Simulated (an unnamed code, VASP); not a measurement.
**Two plane-wave programs on Ta2N**

```xyz
3
Lattice="3.0786 0.0000 0.0000 -1.5393 2.6662 0.0000 0.0000 0.0000 4.8233" Properties=species:S:1:pos:R:3 pbc="T T T"
Ta    1.4686    0.8180    3.3994
Ta    0.0000    1.7774    1.2239
N     0.0000    0.0000    0.0000
```

Alike in both runs: task single point; functional PBEsol; k mesh 18 × 18 × 10; occupations gaussian, width 0.15 eV; no spin polarisation.

```csv
,VASP,unnamed code
version,VASP 6.6.1,unnamed code
potentials or method,"VASP PAW PBE potentials, release 64 (Ta_pv, N)","scalar-relativistic, plane waves, PAW"
plane-wave cutoff (eV),520,420
valence electrons in the cell,27,31
```

|  | VASP | unnamed code | unnamed code less VASP |
| --- | --- | --- | --- |
| gap on the k mesh at the Fermi level (eV) | none | none | - |
| pressure (GPa) | 0.4 | -0.1 | -0.49 |
| traceless stress, the component that is largest in VASP (GPa) | 3.92 | 3.96 | +0.038 |
| rms of the force components (eV/Å) | 1.398 | 1.417 | +0.0193 |

VASP's potentials were made for PBE, not for PBEsol. Atom by atom the forces differ by 0.024 eV/Å (rms over components). A gap of «none» marks a metal or a gap that the smearing closes. VASP's potentials hold 27 valence electrons a cell and the unnamed code's 31, so a difference there can come from the potentials and not from the codes.

Spin-orbit coupling is off throughout.

How long it took:

- unnamed code: 24 s of wall time on 2 threads of an Intel Xeon 6975P-C (Granite Rapids), started by `dft run input.yaml --threads 2 --pin off --max-ram 5120MiB --backend cpu --events-out ev --progress --plain --runs-dir out`.

Each time is that of a single run on a host shared with other jobs, which can slow it. A time includes anything else that the run computed. The unnamed code was a development build. These times show the scale of the cost.
